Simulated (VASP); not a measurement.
Input of a VASP 6.6.1 run:

POSCAR

```
BeS
1.0
    0.0000000000      2.4378857750      2.4378857750
    2.4378857750      0.0000000000      2.4378857750
    2.4378857750      2.4378857750      0.0000000000
Be S
1 1
Direct
    0.0000000000      0.0000000000      0.0000000000
    0.2500000000      0.2500000000      0.2500000000
```

INCAR.step1

```
  PREC = Accurate
  ENCUT = 500
  EDIFF = 1E-8
  ISMEAR = 0
  SIGMA = 0.01
  LREAL = F
  LASPH = T
  NELM = 80
  ALGO = Normal
  LWAVE = T
  LCHARG = F
  GGA = PE
```

File INCAR.step2:

```
  PREC = Accurate
  ENCUT = 500
  EDIFF = 1E-8
  ISMEAR = 0
  SIGMA = 0.01
  LREAL = F
  LASPH = T
  NELM = 1
  ALGO = Exact
  LWAVE = T
  LCHARG = F
  GGA = PE
  NBANDS = 124
  LOPTICS = T
  ISTART = 1
```

File INCAR.step3:

```
  PREC = Accurate
  ENCUT = 500
  EDIFF = 1E-8
  ISMEAR = 0
  SIGMA = 0.01
  LREAL = F
  LASPH = T
  ALGO = EVGW0
  LWAVE = F
  LCHARG = F
  GGA = PE
  NELMGW = 1
  NBANDS = 124
  ENCUTGW = 150.0
  NOMEGA = 96
  PRECFOCK = Fast
  ISTART = 1
  NBANDSGW = 12
  OMEGAMAX = 20
```

File KPOINTS:

```
Automatic mesh
0
Gamma
  6 6 6
```

Potentials or basis: VASP PAW PBE potentials, release 64 (Be_GW, S_GW).

The run is started by

```sh
$ cat potpaw_PBE.64/Be_GW/POTCAR potpaw_PBE.64/S_GW/POTCAR > POTCAR
$ cp INCAR.step1 INCAR
$ mpirun -np 1 vasp_std > vasp.out
$ cp INCAR.step2 INCAR
$ mpirun -np 1 vasp_std > vasp.out
$ cp INCAR.step3 INCAR
$ mpirun -np 1 vasp_std > vasp.out
```

(1) What does it give for the quasiparticle gap?

(2) Predict the least direct quasiparticle gap.

(3) Predict the band gap of the starting levels on the mesh.

(4) Estimate the least direct gap of the starting levels on the mesh.

Results:

(1) 4.46 eV.

(2) 7.21 eV.

(3) 3.14 eV.

(4) 5.65 eV.

Caveat: the k points lie up to 0.37 Å⁻¹ apart; bands, screening cutoff and mesh are small and nothing is extrapolated, so the quasiparticle values aren't converged.

The VASP run behind this (2 atoms in its input) took 6.5 min (wall time) on one MPI rank of Intel Xeon 8259CL. The host was shared with other jobs, which can slow a run.
